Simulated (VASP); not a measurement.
Wanted: the native input for a VASP 6.6.1 run.

```
Task                   : single point
Functional             : PBE
Potentials or basis    : VASP PAW PBE potentials, release 64 (Dy, O)
Cutoff                 : 800 eV
k mesh                 : 4 × 4 × 4
Occupations            : gaussian, width 0.1 eV
Spin                   : no spin polarisation
Dipole correction      : no
Second try             : not_converged
Further INCAR settings : ALGO = All; EDIFF = 1e-06; NBANDS = 44
```

The structure of Dy3O2 lies in POSCAR:

```
Dy3O2
1.0
    4.6693861900      0.0000000000      0.0000000000
    0.0000000000      4.6693861900      0.0000000000
    0.0000000000      0.0000000000      4.6693861900
Dy O
3 2
Direct
    0.0000000000      0.5000000000      0.5000000000
    0.5000000000      0.0000000000      0.5000000000
    0.5000000000      0.5000000000      0.0000000000
    0.5000000000      0.5000000000      0.5000000000
    0.0000000000      0.0000000000      0.0000000000
```

The cell was generated, and may not be a known phase.

These files were run (other wordings do the same):

INCAR

```
SYSTEM = Dy3O2
PREC = Accurate
ENCUT = 800
EDIFF = 1E-6
ISMEAR = 0
SIGMA = 0.1
LREAL = .FALSE.
LASPH = .TRUE.
NELM = 300
ALGO = All
ISIF = 2
LWAVE = .FALSE.
LCHARG = .FALSE.
GGA = PE
NBANDS = 44
GGA_COMPAT = .FALSE.
LMAXMIX = 6
ISEARCH = 1
KPAR = 4
```

KPOINTS

```
Automatic mesh
0
G
  4 4 4
  0 0 0
```

Potentials or basis: VASP PAW PBE potentials, release 64 (Dy, O).

Launch:

```console
$ cat potpaw_PBE.64/Dy/POTCAR potpaw_PBE.64/O/POTCAR > POTCAR
$ mpirun -np 4 vasp_std > vasp.out
```

It gave:

```json
{
  "Pressure": "-2.9 GPa",
  "Band gap on the k mesh": "zero (bands 36 and 37 overlap by 0.02 eV)"
}
```

Caveat: spin-orbit coupling is left out, which moves the levels of the heavy elements; the run has no spin polarisation; semilocal functionals describe open f shells poorly, which spoils levels, moments and volumes.

It took 7.5 min on 4 MPI ranks on Intel(R) Xeon(R) Platinum 8259CL CPU @ 2.50GHz (Skylake/Cascade Lake), with other jobs on the host, peak memory 0.43 GiB a rank.
